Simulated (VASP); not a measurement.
# NaP2 (P-1) in VASP: notebook, part 2 of 2

VASP 6.6.1. Earlier steps stand in the parts before.

### Step 3. Single point, PBE+D3(BJ) (21.68 Å³/atom)

This run uses another cell than the first one, of 21.68 Å³/atom.

Contents of INCAR:

```
SYSTEM = NaP2
ALGO     = Normal         ! electronic algorithm
EDIFF    = 1E-7           ! SCF threshold, eV
ENCUT    = 520            ! plane-wave cutoff, eV
GGA      = PE             ! functional
ISIF     = 2              ! what is computed and relaxed
ISMEAR   = 0              ! smearing method
IVDW     = 12             ! dispersion correction
LASPH    = .True.         ! aspherical terms in the spheres
LCHARG   = .True.         ! write CHGCAR
LELF     = .True.         ! ELF
LREAL    = .False.        ! projectors in reciprocal space
LVHAR    = .True.       
LWAVE    = .False.        ! write WAVECAR
NBANDS   = 26             ! bands
NELM     = 100            ! most SCF steps
PREC     = Accurate       ! precision mode
SIGMA    = 0.02           ! smearing width, eV
```

Contents of KPOINTS:

```
k-points
0
Gamma
  8 6 4
  0 0 0
```

Contents of POSCAR:

```
NaP2
1.0
    3.3078824686     -0.0155315736     -0.2589118085
   -1.4471609940      5.5103044737      0.1482437484
   -0.9452380966     -1.0719581352      7.2135286434
Na P
2 4
Direct
   -0.0036304475      0.8060082397      0.1947453833
    1.0036304475      0.1939917603      0.8052546167
    0.6965199954      0.6539800917      0.7812160804
    0.8773940210      0.3101735172      0.4182791639
    0.3034800046      0.3460199083      0.2187839196
    0.1226059790      0.6898264828      0.5817208361
```

Potentials or basis: VASP PAW PBE potentials, release 64 (Na_pv, P).

Started as:

```bash
> cat potpaw_PBE.64/Na_pv/POTCAR potpaw_PBE.64/P/POTCAR > POTCAR
> mpirun -np 1 vasp_std > vasp.out
```

OUTCAR:

```text
SYSTEM = NaP2
   EDIFF = 1E-7
   ENCUT = 520
   GGA = PE
   ISIF = 2
   ISMEAR = 0
   IVDW = 12
   LASPH = .True.
   LREAL = .False.
   NELM = 100
   PREC = Accurate
 IVDW          = 12

 ion  position               nearest neighbor table
   1  0.996  0.806  0.195-
   2  0.004  0.194  0.805-
   3  0.697  0.654  0.781-   6 2.22   6 2.22
   4  0.877  0.310  0.418-   5 2.22   5 2.22   6 2.25
   5  0.303  0.346  0.219-   4 2.22   4 2.22
   6  0.123  0.690  0.582-   3 2.22   3 2.22   4 2.25

  LATTYP: Found a triclinic cell.
 ALAT       =     5.8023323801
 B/A-ratio  =     1.6664594269
 C/A-ratio  =     0.5718452159
 COS(alpha) =     0.0020805507
 COS(beta)  =     0.3167592238
 COS(gamma) =     0.6419416248

  Lattice vectors:

 A1 = (  -1.8607214746,  -5.4947729001,   0.1106680601)
 A2 = (   0.5019228974,  -6.5822626089,   7.0652848950)
 A3 = (  -3.3078824686,   0.0155315736,   0.2589118085)

Analysis of symmetry for initial positions (statically):
=====================================================================
 Subroutine PRICEL returns:
 Original cell was already a primitive cell.

 Routine SETGRP: Setting up the symmetry group for a
 triclinic supercell.

 Subroutine GETGRP returns: Found  2 space group operations
 (whereof  2 operations were pure point group operations)
 out of a pool of  2 trial point group operations.

The static configuration has the point symmetry S_2 .

Analysis of symmetry for dynamics (positions and initial velocities):
=====================================================================
 Subroutine PRICEL returns:
 Original cell was already a primitive cell.

 Routine SETGRP: Setting up the symmetry group for a
 triclinic supercell.

[... 129 lines left out ...]
   IALGO  =     38    algorithm
   IMIX   =      4    mixing-type and parameters
     AMIX     =   0.40;   BMIX     =  1.00
     AMIX_MAG =   1.60;   BMIX_MAG =  1.00
  volume/ion in A,a.u.               =      21.68       146.33
  Fermi-wavevector in a.u.,A,eV,Ry     =   1.046668  1.977916 14.905381  1.095515
  Thomas-Fermi vector in A             =   2.181516
   LORBIT       =      0    0 simple, 1 ext, 2 COOP (PROOUT), +10 PAW based schemes
   GGA     = PE    functional components
   LHFCALC =     F    Hartree Fock is set to
   AEXX    =    0.0000 exact exchange contribution
   IVDW    =    12    specifies the selected vdW correction
   LEPSILON=     F    determine dielectric tensor
   LRPA    =     F    only Hartree local field effects (RPA)
 non-spin polarized calculation
 Gauss-broadening in eV      SIGMA  =   0.02
  energy-cutoff  :      520.00
  volume of cell :      130.10
 maximum number of plane-waves:      3525
 NGX is ok and might be reduce to    28

 number of electron      33.9999996 magnetization

 Free energy of the ion-electron system (eV)
  ---------------------------------------------------
  ext. energy  EPLUGINS =         0.00000000
  ---------------------------------------------------
  free energy    TOTEN  =       -26.05577567 eV

  energy without entropy =      -26.05577567  energy(sigma->0) =      -26.05577567

 E-fermi :   3.8801     XC(G=0):  -8.6836

 val. band max:        3.7838192718   @ k =  -0.0000   0.5000  -0.0000
 cond. band min:       4.7973467562   @ k =   0.5000   0.0000   0.0000
 fundamental gap:      1.0135274844
 Fermi energy:         3.8801162867

 k-point     1 :       0.0000    0.0000    0.0000
  band No.  band energies     occupation
      1     -20.3781      2.00000
      2     -20.3779      2.00000
      3     -20.3570      2.00000
      4     -20.3506      2.00000
      5     -20.3480      2.00000
      6     -20.3419      2.00000
[... 685 lines left out ...]
     25       9.8044      0.00000
     26       9.8776      0.00000

 [... further k-points ...]

------------------------ aborting loop because EDIFF is reached ----------------------------------------

 Edisp (eV)   -1.75997

 E8    (eV) :    -0.7271

  FORCE on cell =-STRESS in cart. coord.  units (eV):
  Direction    XX          YY          ZZ          XY          YZ          ZX
  --------------------------------------------------------------------------------------
  -------------------------------------------------------------------------------------
  Total      -1.24667    -1.16411    -1.26715     0.01971     0.02292    -0.04099
  in kB     -15.35280   -14.33597   -15.60490     0.24270     0.28220    -0.50483
  external pressure =      -15.10 kB  Pullay stress =        0.00 kB

 VOLUME and BASIS-vectors are now :
 -----------------------------------------------------------------------------
  energy-cutoff  :      520.00
  volume of cell :      130.10
      direct lattice vectors                 reciprocal lattice vectors
     3.307882469 -0.015531574 -0.258911809     0.306746785  0.079162484  0.051958983
    -1.447160994  5.510304474  0.148243748     0.002994474  0.181528322  0.027368194
    -0.945238097 -1.071958135  7.213528643     0.010948380 -0.000889209  0.139930910

 POSITION                                       TOTAL-FORCE (eV/Angst)
 -----------------------------------------------------------------------------------
      1.94537      4.21712      1.26632         0.003140      0.004539     -0.003784
     -1.02989      0.20570      5.83655        -0.003140     -0.004539      0.003784
      0.61916      2.75538      5.55194         0.000445      0.019556     -0.053929
      2.05807      1.24715      2.83608        -0.011659      0.049003     -0.042051
      0.29633      1.66743      1.55092        -0.000445     -0.019556      0.053929
     -1.14259      3.17567      4.26678         0.011659     -0.049003      0.042051
 -----------------------------------------------------------------------------------
    total drift:                               -0.000000      0.000000     -0.000000

  FREE ENERGIE OF THE ION-ELECTRON SYSTEM (eV)
  ---------------------------------------------------
  free  energy   TOTEN  =       -27.8157458272 eV

  energy  without entropy=      -27.8157458272  energy(sigma->0) =      -27.81574583
```

OSZICAR:

```text
N       E                     dE             d eps       ncg     rms          rms(c)
DAV:   1     0.251742168635E+03    0.25174E+03   -0.15490E+04  5200   0.126E+03
DAV:   2    -0.127357358745E+01   -0.25302E+03   -0.23809E+03  5474   0.310E+02
DAV:   3    -0.257992719715E+02   -0.24526E+02   -0.24067E+02  6912   0.102E+02
DAV:   4    -0.265828002305E+02   -0.78353E+00   -0.77898E+00  6260   0.181E+01
DAV:   5    -0.266048434674E+02   -0.22043E-01   -0.22028E-01  7232   0.315E+00    0.964E+00
DAV:   6    -0.261660181374E+02    0.43883E+00   -0.48262E-01  6336   0.305E+00    0.570E+00
DAV:   7    -0.260568804988E+02    0.10914E+00   -0.48833E-01  6552   0.291E+00    0.985E-01
DAV:   8    -0.260548507341E+02    0.20298E-02   -0.33111E-02  5852   0.103E+00    0.428E-01
DAV:   9    -0.260554139622E+02   -0.56323E-03   -0.47768E-03  6420   0.328E-01    0.167E-01
DAV:  10    -0.260555714381E+02   -0.15748E-03   -0.44782E-04  6322   0.105E-01    0.725E-02
DAV:  11    -0.260557594432E+02   -0.18801E-03   -0.21747E-04  5662   0.755E-02    0.153E-02
DAV:  12    -0.260557729167E+02   -0.13474E-04   -0.28303E-05  6650   0.280E-02    0.121E-02
DAV:  13    -0.260557756066E+02   -0.26899E-05   -0.38794E-06  5836   0.913E-03    0.338E-03
DAV:  14    -0.260557756661E+02   -0.59500E-07   -0.24735E-07  6270   0.244E-03
   1 F= -.27815746E+02 E0= -.27815746E+02  d E =-.502339E-14
```

stdout:

```text
POSCAR found type information on POSCAR NaP
 POSCAR found :  2 types and       6 ions
 scaLAPACK will be used
 LDA part: xc-table for (Slater+PW92), standard interpolation
 POSCAR, INCAR and KPOINTS ok, starting setup
 FFT: planning ... GRIDC
 FFT: planning ... GRID_SOFT
 FFT: planning ... GRID
 WAVECAR not read
 entering main loop
```

Wall time 2.8 min (1 thread of AMD EPYC 9R45 (Zen 5), shared host); peak memory 0.38 GiB.

Results:

* Free energy: -27.8157 eV
* Pressure: -1.5 GPa
* Largest force: 0.066 eV/Å
* Band gap on the k mesh: 1.01 eV (least direct gap 1.59 eV)
* Dispersion energy per atom: -0.293 eV

Forces in eV/Å, atoms in the order of the input:
```
Na   0.003  0.005 -0.004
Na  -0.003 -0.005  0.004
P    0.000  0.020 -0.054
P   -0.012  0.049 -0.042
P    0.000 -0.020  0.054
P    0.012 -0.049  0.042
```

Stress tensor (GPa, compression positive):
```
-1.54  0.02 -0.05
 0.02 -1.43  0.03
-0.05  0.03 -1.56
```

Levels at points of the mesh, in eV from the valence-band top:
| k point | band 15 | band 16 | band 17 | band 18 | band 19 | band 20 |
| --- | --- | --- | --- | --- | --- | --- |
| (0.00, 0.00, 0.00) | -2.05 | -0.97 | -0.84 | 1.33 | 1.53 | 2.28 |
| (0.50, 0.00, 0.00) | -2.11 | -1.39 | -1.35 | 1.01 | 1.94 | 2.75 |
| (0.00, 0.50, 0.00) | -1.46 | -1.07 | 0.00 | 1.59 | 2.11 | 2.41 |
| (0.50, 0.50, 0.00) | -2.03 | -1.61 | -0.95 | 1.86 | 2.15 | 2.21 |
| (0.00, 0.00, 0.50) | -1.66 | -1.56 | -0.66 | 1.06 | 1.78 | 2.69 |
| (0.50, 0.00, 0.50) | -2.18 | -1.54 | -0.86 | 1.84 | 2.12 | 2.26 |
| (0.00, 0.50, 0.50) | -1.75 | -1.72 | -0.23 | 1.62 | 1.94 | 2.56 |
| (0.50, 0.50, 0.50) | -1.95 | -1.43 | -1.35 | 1.04 | 1.99 | 2.67 |

A k mesh can miss the band edges.
